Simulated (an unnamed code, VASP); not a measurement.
**ZrS2 in VASP and in the unnamed code**

```
Zr S
1.0
     3.75170   -0.06214    0.00397
    -1.92967    3.13564    0.03330
     0.00649    0.06667    6.26108
Zr S
1 2
Direct
  0.00000 0.00000 0.00000
  0.66667 0.33333 0.76209
  0.33333 0.66667 0.23791
```

Alike in both runs: task single point; functional r2SCAN; k mesh 3 × 3 × 1; no spin polarisation.

```csv
,VASP,unnamed code
version,VASP 6.6.1,unnamed code
potentials or method,"VASP PAW PBE potentials, release 64 (Zr_sv, S), cutoff 550 eV","scalar-relativistic, plane waves, PAW"
occupations,"gaussian, width 0.01 eV",fixed
valence electrons in the cell,24,24
```

The unnamed code gave:

| Item | Value |
| --- | --- |
| gap on the k mesh at the Fermi level (eV) | 1.32 |
| least direct gap on the mesh (eV) | 1.54 |
| pressure (GPa) | -1.4 |
| traceless stress, the component that is largest in VASP (GPa) | 4.69 |
| rms of the force components (eV/Å) | 0.276 |

Estimate VASP's values.

gap on the k mesh at the Fermi level (eV): 1.32; least direct gap on the mesh (eV): 1.54; pressure (GPa): -1.4; traceless stress, the component that is largest in VASP (GPa): 4.68; rms of the force components (eV/Å): 0.275.

VASP's potentials were made for PBE, not for r2SCAN. Atom by atom the forces differ by 0.001 eV/Å (rms over components).

The k mesh is coarse, so the values compare programs but aren't converged.

How long it took:

- unnamed code: 7 s of wall time on 1 thread (processor not recorded), started by `dft run input.yaml --threads 1 --pin off --max-ram 1331MiB --backend cpu --events-out ev --progress --plain --runs-dir out`.

Each run was timed once on a shared host, so it is rough. A run may also have computed things that aren't shown. The unnamed code was a development build. These times show the scale of the cost.
